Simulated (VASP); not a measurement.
A run of VASP 6.6.1 is set up as follows.

INCAR

```
SYSTEM = MgH2
PREC = Accurate ; ENCUT = 600
EDIFF = 1E-6 ; ISMEAR = -1
SIGMA = 0.05 ; LREAL = .FALSE.
LASPH = .TRUE. ; NELM = 120
ALGO = Normal ; ISIF = 2
LWAVE = .FALSE. ; LCHARG = .FALSE.
GGA = PS ; NBANDS = 20
GGA_COMPAT = .FALSE.
```

KPOINTS

```
Automatic mesh
0
G
  6 6 6
  0 0 0
```

Contents of POSCAR:

```
MgH2
1.0
    0.0032978050      5.1076229559      4.6909805758
    2.3460346801     -0.0009282777      2.3461004408
    4.6907671982      5.1077908242      0.0034218048
Mg H
4 8
Direct
   -0.0036505232      0.0107559215     -0.0076337519
   -0.0038158934      0.0110546995      0.4922381577
    0.4961956480      0.0110222278     -0.0077502257
    0.4963403920      0.0107582794      0.4923702747
    0.3346798126      0.8327222850      0.3307220101
    0.0844360235      0.3340768264      0.0809699743
    0.4076229681      0.6877274387      0.9041255783
    0.1578553863      0.1864041023      0.6538853567
    0.9075945541      0.6877582100      0.4041358162
    0.6578613881      0.1864191722      0.1538854759
    0.8346830548      0.8327515592      0.8307168757
    0.5844358834      0.3340765395      0.5809694590
```

Potentials or basis: VASP PAW PBE potentials, release 64 (Mg, H).

Run with:

```bash
$ cat potpaw_PBE.64/Mg/POTCAR potpaw_PBE.64/H/POTCAR > POTCAR
$ mpirun -np 1 vasp_std > vasp.out
```

What does it give for the band gap on the k mesh?

1.33 eV.

What does it give for the pressure?

-0.2 GPa.

Forces in eV/Å, atoms in the order of the input:
```
Mg   0.000  0.000  0.000
Mg   0.000  0.000  0.000
Mg   0.000  0.000  0.000
Mg   0.000  0.000  0.000
H    0.001  0.006  0.000
H    0.000  0.006  0.000
H    0.000 -0.006  0.000
H    0.000 -0.006  0.000
H    0.000 -0.006  0.000
H    0.000 -0.006  0.000
H    0.000  0.006  0.000
H    0.000  0.006  0.000
```

Caveat: the PAW data sets were made with another functional, which shifts forces and pressure a little. A k mesh can miss the band edges.

The PBEsol single point behind this (12 atoms in its input) took 3.7 min of wall time on one MPI rank of Intel Xeon 8481C. The host was shared with other jobs, which can slow a run.
